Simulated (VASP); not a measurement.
# AlIn7 (Im-3m) in VASP: single point with PBE

Aim: the single point of AlIn7 with PBE.

Everything below comes from runs of VASP 6.6.1. Logs are shortened: lines on timing, memory, paths and dates and some standing lists are left out, and cuts for length are marked.

## Step 1: The cell of the first run

Symmetry: Im-3m, No. 229, cubic system. The conventional cell has a = 7.488 Å, b = 7.488 Å, c = 7.488 Å, α = 90.00°, β = 90.00°, γ = 90.00°. Within 4.3 Å of Al (site symmetry m-3m) lie 14 In at 3.24 to 3.74 Å. Within 4.3 Å of In (site symmetry 4/mmm) lie 12 In at 3.24 to 3.74 Å and 2 Al at 3.74 Å. In (site symmetry -3m) has 2 Al at 3.24 Å and 12 In at 3.24 to 3.74 Å within 4.3 Å.

The cell was generated, and may not be a known phase.

## Step 2: Single point, PBE

INCAR

```
PREC = Accurate
ENCUT = 500
EDIFF = 1E-6
ISMEAR = 0
SIGMA = 0.2
LREAL = False
LASPH = True
NELM = 120
ALGO = Normal
ISIF = 2
LWAVE = False
LCHARG = False
GGA = PE
NBANDS = 57
GGA_COMPAT = False
```

KPOINTS

```
regular mesh
0
Gamma
  3 3 3
```

POSCAR

```
AlIn7
1.0
   -3.7442100627      3.7442100627      3.7442100627
    3.7442100627     -3.7442100627      3.7442100627
    3.7442100627      3.7442100627     -3.7442100627
Al In
1 7
Direct
    0.0000000000      0.0000000000      0.0000000000
    0.0000000000      0.5000000000      0.5000000000
    0.5000000000      0.5000000000      0.0000000000
    0.5000000000      0.0000000000      0.5000000000
    0.0000000000      0.0000000000      0.5000000000
    0.0000000000      0.5000000000      0.0000000000
    0.5000000000      0.0000000000      0.0000000000
    0.5000000000      0.5000000000      0.5000000000
```

Potentials or basis: VASP PAW PBE potentials, release 64 (Al, In_d).

Command:

```sh
cat potpaw_PBE.64/Al/POTCAR potpaw_PBE.64/In_d/POTCAR > POTCAR
mpirun -np 1 vasp_std > vasp.out
```

OUTCAR:

```text
PREC = Accurate
   ENCUT = 500
   EDIFF = 1E-6
   ISMEAR = 0
   LREAL = False
   LASPH = True
   NELM = 120
   ISIF = 2
   GGA = PE

 ion  position               nearest neighbor table
   1  0.000  0.000  0.000-   5 3.24   6 3.24   7 3.24   8 3.24   5 3.24   6 3.24   7 3.24   8 3.24

   2  0.000  0.500  0.500-   5 3.24   6 3.24   7 3.24   8 3.24   6 3.24   5 3.24   8 3.24   7 3.24
                             3 3.74   3 3.74   4 3.74   4 3.74
   3  0.500  0.500  0.000-   5 3.24   6 3.24   7 3.24   8 3.24   8 3.24   7 3.24   6 3.24   5 3.24
                             4 3.74   2 3.74   2 3.74   4 3.74
   4  0.500  0.000  0.500-   5 3.24   6 3.24   7 3.24   8 3.24   7 3.24   8 3.24   5 3.24   6 3.24
                             3 3.74   2 3.74   2 3.74   3 3.74
   5  0.000  0.000  0.500-   1 3.24   2 3.24   3 3.24   4 3.24   1 3.24   2 3.24   4 3.24   3 3.24
                             7 3.74   6 3.74   8 3.74   7 3.74   8 3.74   6 3.74
   6  0.000  0.500  0.000-   1 3.24   2 3.24   3 3.24   4 3.24   2 3.24   1 3.24   3 3.24   4 3.24
                             7 3.74   5 3.74   8 3.74   8 3.74   7 3.74   5 3.74
   7  0.500  0.000  0.000-   1 3.24   2 3.24   3 3.24   4 3.24   4 3.24   3 3.24   1 3.24   2 3.24
                             6 3.74   8 3.74   8 3.74   5 3.74   6 3.74   5 3.74
   8  0.500  0.500  0.500-   1 3.24   2 3.24   3 3.24   4 3.24   3 3.24   4 3.24   2 3.24   1 3.24
                             6 3.74   7 3.74   7 3.74   6 3.74   5 3.74   5 3.74

  LATTYP: Found a body centered cubic cell.
 ALAT       =     7.4884201254

  Lattice vectors:

 A1 = (  -3.7442100627,   3.7442100627,   3.7442100627)
 A2 = (   3.7442100627,  -3.7442100627,   3.7442100627)
 A3 = (   3.7442100627,   3.7442100627,  -3.7442100627)

Analysis of symmetry for initial positions (statically):
=====================================================================
 Subroutine PRICEL returns:
 Original cell was already a primitive cell.

 Routine SETGRP: Setting up the symmetry group for a
 body centered cubic supercell.

 Subroutine GETGRP returns: Found 48 space group operations
 (whereof 48 operations were pure point group operations)
 out of a pool of 48 trial point group operations.

The static configuration has the point symmetry O_h .

Analysis of symmetry for dynamics (positions and initial velocities):
=====================================================================
 Subroutine PRICEL returns:
 Original cell was already a primitive cell.

 Routine SETGRP: Setting up the symmetry group for a
 body centered cubic supercell.

 Subroutine GETGRP returns: Found 48 space group operations
 (whereof 48 operations were pure point group operations)
 out of a pool of 48 trial point group operations.

The dynamic configuration has the point symmetry O_h .

 Subroutine INISYM returns: Found 48 space group operations
 (whereof 48 operations are pure point group operations),
 and found     1 'primitive' translations

----------------------------------------------------------------------------------------

                                     Primitive cell

  volume of cell :     209.9620

  direct lattice vectors                    reciprocal lattice vectors
    -3.744210063  3.744210063  3.744210063     0.000000000  0.133539516  0.133539516
     3.744210063 -3.744210063  3.744210063     0.133539516  0.000000000  0.133539516
     3.744210063  3.744210063 -3.744210063     0.133539516  0.133539516  0.000000000

  length of vectors
     6.485162063  6.485162063  6.485162063     0.188853395  0.188853395  0.188853395

  position of ions in fractional coordinates (direct lattice)
     0.000000000  0.000000000  0.000000000
     0.000000000  0.500000000  0.500000000
     0.500000000  0.500000000  0.000000000
     0.500000000  0.000000000  0.500000000
     0.000000000  0.000000000  0.500000000
     0.000000000  0.500000000  0.000000000
     0.500000000  0.000000000  0.000000000
     0.500000000  0.500000000  0.500000000

  ion indices of the primitive-cell ions
   primitive index   ion index
                 1           1
                 2           2
                 3           3
                 4           4
                 5           5
                 6           6
                 7           7
                 8           8

----------------------------------------------------------------------------------------

 KPOINTS: regular mesh

Automatic generation of k-mesh.
 Grid dimensions read from file:
 generate k-points for:    3    3    3

 Generating k-lattice:

  Cartesian coordinates                     Fractional coordinates (reciprocal lattice)
     0.000000000  0.044513172  0.044513172     0.333333333  0.000000000  0.000000000
     0.044513172  0.000000000  0.044513172     0.000000000  0.333333333  0.000000000
     0.044513172  0.044513172  0.000000000     0.000000000  0.000000000  0.333333333

  Length of vectors
     0.062951132  0.062951132  0.062951132

  Shift w.r.t. Gamma in fractional coordinates (k-lattice)
     0.000000000  0.000000000  0.000000000

 Subroutine IBZKPT returns following result:
 ===========================================

 Found      4 irreducible k-points:

 Following reciprocal coordinates:
            Coordinates               Weight
  0.000000  0.000000  0.000000      1.000000
  0.333333  0.000000  0.000000     12.000000
  0.333333  0.333333  0.000000      8.000000
 -0.333333  0.333333  0.333333      6.000000
   k-points           NKPTS =      4   k-points in BZ     NKDIM =      4   number of bands    NBANDS=     57
   number of dos      NEDOS =    301   number of ions     NIONS =      8
   total plane-waves  NPLWV = 110592
   dimension x,y,z NGX =    48 NGY =   48 NGZ =   48
   dimension x,y,z NGXF=    96 NGYF=   96 NGZF=   96
   ions per type =               1   7
   NGX,Y,Z   is equivalent  to a cutoff of  12.30, 12.30, 12.30 a.u.
   NGXF,Y,Z  is equivalent  to a cutoff of  24.61, 24.61, 24.61 a.u.
 SYSTEM =  unknown system
   PREC   = accura    normal or accurate (medium, high low for compatibility)
   ISTART =      0    job   : 0-new  1-cont  2-samecut
   ICHARG =      2    charge: 1-file 2-atom 10-const
   ISPIN  =      1    spin polarized calculation?
   LNONCOLLINEAR =      F non collinear calculations
   LSORBIT =      F    spin-orbit coupling
   LASPH  =      T    aspherical Exc in radial PAW
   ENCUT  =  500.0 eV  36.75 Ry    6.06 a.u.  11.82 11.82 11.82*2*pi/ulx,y,z
   NELM   =    120;   NELMIN=  2; NELMDL= -5     # of ELM steps
   EDIFF  = 0.1E-05   stopping-criterion for ELM
   LREAL  =      F    real-space projection
   EDIFFG = 0.1E-04   stopping-criterion for IOM
   NSW    =      0    number of steps for IOM
   IBRION =     -1    ionic relax: 0-MD 1-quasi-New 2-CG
   NFREE  =      0    steps in history (QN), initial steepest desc. (CG)
   ISIF   =      2    stress and relaxation
   ISYM   =      2    0-nonsym 1-usesym 2-fastsym
   POTIM  = 0.5000    time-step for ionic-motion
   TEBEG  =    0.0;   TEEND  =   0.0 temperature during run
   PSTRESS=    0.0 pullay stress
   NELECT =      94.0000    total number of electrons
   NUPDOWN=      -1.0000    fix difference up-down
   EMIN   =  10.00;   EMAX   =-10.00  energy-range for DOS
   EFERMI =   0.00;   METHOD = LEGACY
   ISMEAR =     0;   SIGMA  =   0.20  broadening in eV -4-tet -1-fermi 0-gaus
   EFERMI_NEDOS =   21; number of points for ismear=-14 and -15
   IALGO  =     38    algorithm
   IMIX   =      4    mixing-type and parameters
     AMIX     =   0.40;   BMIX     =  1.00
     AMIX_MAG =   1.60;   BMIX_MAG =  1.00
  volume/ion in A,a.u.               =      26.25       177.11
  Fermi-wavevector in a.u.,A,eV,Ry     =   1.252383  2.366661 21.340245  1.568464
  Thomas-Fermi vector in A             =   2.386286
   LORBIT       =      0    0 simple, 1 ext, 2 COOP (PROOUT), +10 PAW based schemes
   GGA     = PE    functional components
   LHFCALC =     F    Hartree Fock is set to
   AEXX    =    0.0000 exact exchange contribution
   IVDW    =     0    specifies the selected vdW correction
   LEPSILON=     F    determine dielectric tensor
   LRPA    =     F    only Hartree local field effects (RPA)
 non-spin polarized calculation
 Gauss-broadening in eV      SIGMA  =   0.20
  energy-cutoff  :      500.00
  volume of cell :      209.96
 maximum number of plane-waves:      5425
   NGX = 23   NGY = 23   NGZ = 23

 number of electron      93.9999965 magnetization

 Free energy of the ion-electron system (eV)
  ---------------------------------------------------
  ext. energy  EPLUGINS =         0.00000000
  ---------------------------------------------------
  free energy    TOTEN  =       -21.28823610 eV

  energy without entropy =      -21.23008539  energy(sigma->0) =      -21.25916075

 E-fermi :   6.8238     XC(G=0): -10.0420

 val. band max:        6.5134556569   @ k =   0.3333   0.0000   0.0000
 cond. band min:       6.9749668865   @ k =   0.3333   0.3333   0.0000
 fundamental gap:      0.4615112296
 Fermi energy:         6.8237772610

 k-point     1 :       0.0000    0.0000    0.0000
  band No.  band energies     occupation
      1      -7.7579      2.00000
      2      -7.7579      2.00000
      3      -7.7579      2.00000
      4      -7.7337      2.00000
      5      -7.7337      2.00000
      6      -7.7270      2.00000
[... 49 lines left out ...]
     56      12.6455      0.00000
     57      12.7003      0.00000

 k-point     2 :       0.3333    0.0000    0.0000
  band No.  band energies     occupation
      1      -7.7274      2.00000
      2      -7.7189      2.00000
      3      -7.7184      2.00000
      4      -7.6924      2.00000
      5      -7.6909      2.00000
      6      -7.6762      2.00000
[... 49 lines left out ...]
     56      10.8005      0.00000
     57      11.0201      0.00000

 k-point     3 :       0.3333    0.3333    0.0000
  band No.  band energies     occupation
      1      -7.7028      2.00000
      2      -7.6893      2.00000
      3      -7.6893      2.00000
      4      -7.6517      2.00000
      5      -7.6517      2.00000
      6      -7.6241      2.00000
[... 49 lines left out ...]
     56      10.5937      0.00000
     57      10.5976      0.00000

 k-point     4 :      -0.3333    0.3333    0.3333
  band No.  band energies     occupation
      1      -7.6551      2.00000
      2      -7.6551      2.00000
      3      -7.6401      2.00000
      4      -7.6150      2.00000
      5      -7.6085      2.00000
      6      -7.6085      2.00000
[... 49 lines left out ...]
     56      10.3967      0.00000
     57      11.6606      0.00000

------------------------ aborting loop because EDIFF is reached ----------------------------------------

  FORCE on cell =-STRESS in cart. coord.  units (eV):
  Direction    XX          YY          ZZ          XY          YZ          ZX
  --------------------------------------------------------------------------------------
  -------------------------------------------------------------------------------------
  Total       -0.4654097     -0.4654097     -0.4654097     -0.0000000     -0.0000000     -0.0000000
  in kB       -3.5514476     -3.5514476     -3.5514476     -0.0000000     -0.0000000     -0.0000000
  external PRESSURE =      -3.5514476 kB  Pullay stress =       0.0000000 kB

 VOLUME and BASIS-vectors are now :
 -----------------------------------------------------------------------------
  energy-cutoff  :      500.00
  volume of cell :      209.96
      direct lattice vectors                 reciprocal lattice vectors
    -3.744210063  3.744210063  3.744210063     0.000000000  0.133539516  0.133539516
     3.744210063 -3.744210063  3.744210063     0.133539516  0.000000000  0.133539516
     3.744210063  3.744210063 -3.744210063     0.133539516  0.133539516  0.000000000

 POSITION                                       TOTAL-FORCE (eV/Angst)
 -----------------------------------------------------------------------------------
      0.00000      0.00000      0.00000         0.000000     -0.000000      0.000000
      3.74421      0.00000      0.00000        -0.000000      0.000000     -0.000000
      0.00000      0.00000      3.74421        -0.000000      0.000000     -0.000000
      0.00000      3.74421      0.00000        -0.000000     -0.000000     -0.000000
      1.87211      1.87211     -1.87211         0.000000      0.000000      0.000000
      1.87211     -1.87211      1.87211         0.000000     -0.000000      0.000000
     -1.87211      1.87211      1.87211         0.000000     -0.000000      0.000000
      1.87211      1.87211      1.87211         0.000000      0.000000      0.000000
 -----------------------------------------------------------------------------------
    total drift:                                0.000000      0.000000     -0.000000

  FREE ENERGIE OF THE ION-ELECTRON SYSTEM (eV)
  ---------------------------------------------------
  free  energy   TOTEN  =       -21.2882360963 eV

  energy  without entropy=      -21.2300853941  energy(sigma->0) =      -21.25916075
```

Run time: 64 s. Hardware: 1 thread of Intel Xeon 8481C, shared host; peak memory 0.33 GiB.

Results:

| Item | Value |
| --- | --- |
| Free energy | -21.2882 eV |
| Pressure | -0.4 GPa |
| Band gap on the k mesh | zero (bands 47 and 48 overlap by 4.48 eV) |

Caveat: the k points lie up to 0.40 Å⁻¹ apart, too coarse for converged energies and pressures of a metal; spin-orbit coupling is left out, which moves the levels of the heavy elements.

The gap in the log of VASP goes by the Fermi energy; the results here count the filled bands.